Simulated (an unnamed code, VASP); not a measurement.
Given: the input of a run of VASP 6.6.1 on Gd.

Contents of INCAR:

```
PREC = Accurate ; ENCUT = 520
EDIFF = 1E-6 ; ISMEAR = 0
SIGMA = 0.026000000000000002 ; LREAL = False
LASPH = True ; NELM = 150
ALGO = Normal ; ISIF = 2
LWAVE = False ; LCHARG = False
ISPIN = 2 ; MAGMOM = 7 7
LORBIT = 11 ; LMAXMIX = 6
GGA = PE ; NBANDS = 29
```

The input KPOINTS:

```
regular mesh
0
Gamma
  8 8 5
```

POSCAR

```
Gd
1.0
    3.6360000000      0.0000000000      0.0000000000
   -1.8180000000      3.1488683682      0.0000000000
    0.0000000000      0.0000000000      5.7826000000
Gd
2
Direct
    0.6666666667      0.3333333333      0.7500000000
    0.3333333333      0.6666666667      0.2500000000
```

Potentials or basis: VASP PAW PBE potentials, release 64 (Gd).

Launch:

```sh
$ cat potpaw_PBE.64/Gd/POTCAR > POTCAR
$ mpirun -np 1 vasp_std > vasp.out
```

Set up the same calculation for the unnamed code. Potentials there: unnamed-code PAW.

As run (the cutoff follows the program's own potentials):

File input.yaml:

```yaml
crystal:
  lattice:
    - [3.636, 0.0, 0.0]
    - [-1.818, 3.1488683682, 0.0]
    - [0.0, 0.0, 5.7826]
  atoms:
    - { symbol: Gd, position: [0.6666666667, 0.3333333333, 0.75], spin: 7.0 }
    - { symbol: Gd, position: [0.3333333333, 0.6666666667, 0.25], spin: 7.0 }
hamiltonian:
  xc: pbe
  pseudopotentials: { kind: paw }
magnetization:
  spin_polarized: true
kpoints:
  mp_grid: { grid: [8, 8, 5] }
scf:
  occupations: { method: gaussian, width: 0.026 }
output:
  forces: true
  stress: true
  eigenvalues: true
```

Potentials or basis: unnamed-code PAW.

Launch:

```bash
$ dft run input.yaml --threads 2 --pin off --max-ram 5632MiB --backend cpu --events-out ev --progress --plain --runs-dir out
```

Both were run:

|  | VASP | unnamed code | unnamed code less VASP |
| --- | --- | --- | --- |
| gap on the k mesh at the Fermi level (eV) | none | none | - |
| pressure (GPa) | 0.4 | 0.6 | +0.23 |
| traceless stress, the component that is largest in VASP (GPa) | 0.25 | 0.26 | +0.010 |
| net moment per atom (μB) | 7.60 | 7.60 | +0.001 |
| size of the moment on the site where the two differ most (μB) | 6.98 | 7.33 | +0.347 |

Site moments also hang on the region over which each program counts them. A gap of «none» marks a metal or a gap that the smearing closes.

Spin-orbit coupling is off throughout.

Cost of the runs:

|  | VASP | unnamed code |
| --- | --- | --- |
| wall time | not given | 11 s |
| run on | 1 core | 2 threads |
| processor | Intel Xeon 8259CL | Intel Xeon at 2.5 GHz (Skylake/Cascade Lake) |
| launch command | `mpirun -np 1 vasp_std > vasp.out` | `dft run input.yaml --threads 2 --pin off --max-ram 5632MiB --backend cpu --events-out ev --progress --plain --runs-dir out` |

Each run was timed once on a shared host, so it is rough. A run may also have computed things that aren't shown. The unnamed code was a development build.
